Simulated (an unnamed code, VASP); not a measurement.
## One calculation of La, two programs

```
La
1.0
     3.59962    0.00000    0.00000
    -1.79981    3.11736    0.00000
     0.00000    0.00000   11.55244
La
4
Cartesian
  -1.7998 3.1174 0.0000
  1.7998 3.1174 5.7762
  0.0000 2.0782 8.6643
  1.7998 1.0391 2.8881
```

Alike in both runs: task single point; functional LDA; k mesh 2 × 2 × 1; occupations fermi-dirac, width 0.1 eV; no spin polarisation.

|  | VASP | unnamed code |
| --- | --- | --- |
| version | VASP 6.6.1 | unnamed code |
| potentials or method | VASP PAW LDA potentials, release 64 (La), cutoff 520 eV | plane waves (420 eV) with PAW, scalar-relativistic |
| valence electrons in the cell | 44 | 44 |

|  | VASP | unnamed code | unnamed code less VASP |
| --- | --- | --- | --- |
| pressure (GPa) | -7.4 | -7.3 | +0.02 |
| traceless stress, the component that is largest in VASP (GPa) | 16.52 | 16.64 | +0.119 |

LDA's correlation is that of Perdew and Zunger in VASP and of Perdew and Wang (1992) in the unnamed code.

The k mesh is coarse, so the values compare programs but aren't converged. Neither program's run includes spin-orbit coupling.

Cost of the runs:

|  | VASP | unnamed code |
| --- | --- | --- |
| wall time | not given | 0.68 s |
| run on | 1 core | 2 threads |
| processor | Intel Xeon 6975P-C | Arm Neoverse V1 |
| launch command | `mpirun -np 1 vasp_std > vasp.out` | `dft run input.yaml --threads 2 --pin off --max-ram 5120MiB --backend cpu --events-out ev --progress --plain --runs-dir out` |

Each run was timed once on a shared host, so it is rough. A run may also have computed things that aren't shown. The unnamed code was a development build. These times show the scale of the cost.
